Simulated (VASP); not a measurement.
Input of a VASP 6.6.1 run:

INCAR

```
SYSTEM = InGaSeS4
  PREC = Accurate
  ENCUT = 500
  EDIFF = 1E-6
  ISMEAR = 0
  SIGMA = 0.15
  LREAL = .FALSE.
  LASPH = .TRUE.
  NELM = 120
  ALGO = Normal
  ISIF = 2
  LWAVE = .FALSE.
  LCHARG = .TRUE.
  GGA = PE
  LELF = .TRUE.
  LVHAR = .TRUE.
  NBANDS = 37
  GGA_COMPAT = .FALSE.
```

File KPOINTS:

```
regular mesh
0
G
  2 2 3
  0 0 0
```

POSCAR

```
InGaSeS4
1.0
    6.2291186673      0.0000000000      0.0000000000
    0.0000000000      6.2291186673      0.0000000000
    0.0000000000      0.0000000000      4.6267601599
In Ga Se S
1 1 1 4
Direct
    0.0000000000      0.0000000000      0.9699314757
    0.5000000000      0.5000000000      0.4762282614
    0.5000000000      0.5000000000     -0.0240766293
    0.6617038156      0.0000000000      0.4705206106
    0.3382961844      0.0000000000      0.4705206106
    0.0000000000      0.6617038156      0.4705206106
    0.0000000000      0.3382961844      0.4705206106
```

Potentials or basis: VASP PAW PBE potentials, release 64 (In_d, Ga_d, Se, S).

Launch:

```bash
$ cat potpaw_PBE.64/In_d/POTCAR potpaw_PBE.64/Ga_d/POTCAR potpaw_PBE.64/Se/POTCAR potpaw_PBE.64/S/POTCAR > POTCAR
$ mpirun -np 1 vasp_std > vasp.out
```

(1) Estimate the pressure.

(2) What does it give for the band gap on the k mesh?

(3) Predict the largest force.

Results:

(1) 0.2 GPa.

(2) zero (bands 28 and 29 overlap by 0.58 eV).

(3) 0.155 eV/Å.

Caveat: the k points lie up to 0.50 Å⁻¹ apart, too coarse for converged energies and pressures of a metal; spin-orbit coupling is left out, which moves the levels of the heavy elements.

The PBE single point behind this (7 atoms in its input) took 42 s of wall time on one MPI rank of Intel Xeon 8481C. The host was shared with other jobs.
